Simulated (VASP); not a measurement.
InSe: relaxation of shape and atoms at fixed volume with PBE+D4

The system is InSe.

```
In Se
1.0
     5.91523   -2.05294    0.03520
     5.91523    2.05294    0.03520
    -1.58682    0.00000    4.08131
In Se
2 2
Direct
  0.88405 0.88405 0.01081
  0.11595 0.11595 0.98919
  0.65130 0.65130 0.62951
  0.34870 0.34870 0.37049
```

```json
{"Program": "VASP 6.6.1", "Task": "relaxation of shape and atoms at fixed volume", "Functional": "PBE", "Dispersion": "D4", "Potentials or basis": "VASP PAW PBE potentials, release 64 (In_d, Se)", "Cutoff": "600 eV", "k mesh": "6 × 6 × 6", "Occupations": "gaussian, width 0.05 eV", "Spin": "no spin polarisation", "Dipole correction": "no", "Further INCAR settings": "ALGO = Normal; EDIFF = 1e-06; IBRION = 2; EDIFFG = -0.01; NSW = 60; ISIF = 4"}
```

| Item | Value |
| --- | --- |
| Energy gained by relaxing | 1.3 meV/atom |
| Ionic steps | 15 |
| Pressure after relaxing | 1.1 GPa |
| Largest force after relaxing | 0.009 eV/Å |
| Band gap on the k mesh | 0.48 eV (least direct gap 1.06 eV) |
| Dispersion energy per atom | -0.386 eV |

Forces in eV/Å, atoms in the order of the input:
```
In   0.004  0.000  0.003
In  -0.004  0.000 -0.003
Se  -0.005  0.000  0.008
Se   0.005  0.000 -0.008
```

The path:
| step | energy change (eV) | largest force (eV/Å) | pressure (GPa) | volume (Å³) |
| --- | --- | --- | --- | --- |
| 1 | 0.0000 | 0.1341 | 1.91 | 99.35 |
| 2 | -0.0020 | 0.0694 | 1.69 | 99.35 |
| 3 | -0.0024 | 0.0717 | 1.55 | 99.35 |
| 4 | -0.0036 | 0.0373 | 1.42 | 99.35 |
| 5 | -0.0039 | 0.0175 | 1.34 | 99.35 |
| 6 | -0.0040 | 0.0160 | 1.32 | 99.35 |
| 7 | -0.0042 | 0.0170 | 1.29 | 99.35 |
| 8 | -0.0043 | 0.0212 | 1.27 | 99.35 |
| 9 | -0.0043 | 0.0256 | 1.27 | 99.35 |
| 10 | -0.0044 | 0.0244 | 1.26 | 99.35 |
| 11 | -0.0047 | 0.0212 | 1.23 | 99.35 |
| 12 | -0.0049 | 0.0155 | 1.19 | 99.35 |
| 13 | -0.0050 | 0.0254 | 1.17 | 99.35 |
| 14 | -0.0050 | 0.0160 | 1.17 | 99.35 |
| 15 | -0.0051 | 0.0094 | 1.14 | 99.35 |

Final structure:
```cif
data_structure
_symmetry_space_group_name_H-M 'P 1'
_symmetry_Int_Tables_number 1
_cell_length_a 6.3143
_cell_length_b 6.3143
_cell_length_c 4.3251
_cell_angle_alpha 109.828
_cell_angle_beta 109.828
_cell_angle_gamma 38.117
_cell_volume 99.35
loop_
_atom_site_label
_atom_site_type_symbol
_atom_site_fract_x
_atom_site_fract_y
_atom_site_fract_z
_atom_site_occupancy
In1 In 0.88303 0.88303 0.99924 1
In2 In 0.11697 0.11697 0.00076 1
Se1 Se 0.64948 0.64948 0.62546 1
Se2 Se 0.35052 0.35052 0.37454 1
```

Levels at points of the mesh, in eV from the valence-band top:
| k point | band 15 | band 16 | band 17 | band 18 | band 19 | band 20 | band 21 | band 22 | band 23 |
| --- | --- | --- | --- | --- | --- | --- | --- | --- | --- |
| (0.00, 0.00, 0.00) | -3.72 | -2.74 | -2.56 | -1.99 | -1.78 | 2.33 | 3.78 | 4.38 | 5.14 |
| (0.50, 0.00, 0.00) | -2.47 | -2.00 | -1.65 | -1.50 | -0.67 | 1.58 | 2.63 | 3.07 | 3.33 |
| (0.50, 0.50, 0.00) | -3.07 | -2.69 | -1.30 | -1.12 | -0.65 | 0.67 | 2.24 | 3.06 | 5.16 |
| (0.00, 0.00, 0.50) | -1.97 | -1.96 | -1.85 | -1.28 | -0.17 | 0.89 | 2.67 | 3.12 | 3.33 |
| (0.50, 0.00, 0.50) | -4.29 | -3.70 | -3.04 | -2.65 | -2.34 | 1.65 | 3.23 | 4.15 | 4.65 |
| (0.50, 0.50, 0.50) | -2.68 | -1.64 | -1.58 | -1.53 | -0.17 | 1.83 | 2.97 | 2.98 | 3.39 |

Wall time 24 min on 1 thread of AMD EPYC 7R13 Processor (Zen 3), on a shared host, peak memory 0.39 GiB.

Caveat: spin-orbit coupling is left out, which moves the levels of the heavy elements. A k mesh can miss the band edges.
